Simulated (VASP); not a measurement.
Here is a VASP 6.6.1 calculation.

The input INCAR:

```
ALGO = Normal ; EDIFF = 1E-6
ENCUT = 520 ; GGA = PE
GGA_COMPAT = False ; ISIF = 2
ISMEAR = -1 ; LASPH = True
LCHARG = True ; LELF = True
LREAL = Auto ; LVHAR = True
LWAVE = False ; NBANDS = 120
NELECT = 192.0 ; NELM = 120
PREC = Accurate ; SIGMA = 0.01
```

Contents of KPOINTS:

```
Automatic mesh
0
Gamma
  1 1 1
  0.25 0.25 0.25
```

POSCAR

```
Al14SiO24
1.0
    2.4039417600      1.3879164200      4.3742070900
   -4.8078835200      2.7758328500      8.7484141800
    0.0000000000     -5.5516656900      8.7484141800
Si Al O
1 14 24
Direct
    0.6841774388      0.3479780052      0.3649250500
    0.1426874090      0.0746736521      0.0756803089
    0.3510164933      0.1689257244      0.1757175565
    0.6388904683      0.3291484642      0.8204711785
    0.8405232000      0.4277919405      0.9316108283
    0.1692000167      0.0823994559      0.5664142572
    0.3398418465      0.1775155332      0.6771444351
    0.6576693975      0.8158685444      0.3236839109
    0.8592839748      0.9265494083      0.4230349509
    0.1405911350      0.5740479962      0.0849827883
    0.3438477475      0.6760927019      0.1713154789
    0.6502507932      0.8248180347      0.8224853592
    0.8539840175      0.9257711472      0.9230567344
    0.1590967517      0.5715043457      0.5795290477
    0.3576985699      0.6730401259      0.6772525255
    0.4510907805      0.0261909350      0.3733335317
    0.9676695491      0.1152183152      0.2769167537
    0.0561470999      0.3695870232      0.2190752019
    0.7429046782      0.2219033750      0.0301807221
    0.3022028854      0.2700404722      0.4740421537
    0.5541779924      0.4813603759      0.1195874746
    0.4405639733      0.0306494807      0.8735500441
    0.9405953868      0.1258534087      0.7800411714
    0.0476804607      0.3760634057      0.7262093711
    0.7583978164      0.2100211408      0.5408053243
    0.2467012004      0.2762756860      0.9723054437
    0.5217093324      0.4775872463      0.6411054834
    0.4281395077      0.5365253611      0.3743949458
    0.9501404918      0.6401096019      0.2606176112
    0.0639622633      0.8750435692      0.2193392088
    0.7484313865      0.7240823223      0.0258282315
    0.2519996642      0.7781641341      0.4721779344
    0.5664309033      0.9707036128      0.1208355771
    0.4320739662      0.5296217432      0.8816829504
    0.9284515050      0.6285036508      0.7812808644
    0.0594615333      0.8775110806      0.7184978248
    0.7573611178      0.7201110435      0.5273330537
    0.2519575112      0.7875582192      0.9615198827
    0.5636378193      0.9642888543      0.6263674827
```

Potentials or basis: VASP PAW PBE potentials, release 64 (Si, Al, O).

Launch:

```bash
$ cat potpaw_PBE.64/Si/POTCAR potpaw_PBE.64/Al/POTCAR potpaw_PBE.64/O/POTCAR > POTCAR
$ mpirun -np 1 vasp_std > vasp.out
```

Problem. Estimate the largest force.

Solution. 3.332 eV/Å.

Forces on the atoms (eV/Å):
```
Si  -0.244 -0.379 -3.301
Al  -0.004  0.057  0.066
Al  -0.109  0.038  0.191
Al   0.006  0.012  0.047
Al  -0.015  0.074 -0.002
Al  -0.209  0.171  0.086
Al   0.237 -0.084  0.418
Al  -0.001 -0.037 -0.001
Al   0.044 -0.102 -0.036
Al   0.009 -0.479 -0.134
Al  -0.078 -0.059  0.156
Al   0.038 -0.003 -0.018
Al   0.086  0.043  0.033
Al   0.234  0.220 -0.062
Al  -0.004 -0.028  0.059
O   -0.069  0.024  0.112
O   -0.234 -0.103  0.200
O   -0.144 -0.363 -0.208
O    0.026  0.001  0.023
O    0.501  0.857  0.989
O    0.211 -0.286  0.154
O    0.021 -0.031  0.084
O    0.027  0.301  0.015
O    0.024 -0.018  0.048
O    0.052  0.167  0.300
O    0.010 -0.006 -0.011
O   -0.067 -0.053  0.161
O    0.024  0.062 -0.052
O   -0.056  0.102  0.129
O   -0.114  0.030  0.129
O   -0.024 -0.007  0.011
O   -0.029  0.032  0.033
O   -0.104  0.009  0.031
O   -0.002 -0.134  0.150
O   -0.005 -0.017  0.013
O   -0.016  0.009  0.034
O   -0.011  0.009  0.065
O    0.058 -0.022  0.055
O   -0.069 -0.006  0.032
```

Caveat: the k points lie up to 1.22 Å⁻¹ apart, too coarse for converged energies, forces and pressures; the cell carries a net charge on a neutralising background, which shifts energy and pressure.

Timing: the PBE single point behind this (39 atoms in its input) took 3 min of wall time on one MPI rank of Intel Xeon 8481C. The host was shared with other jobs.
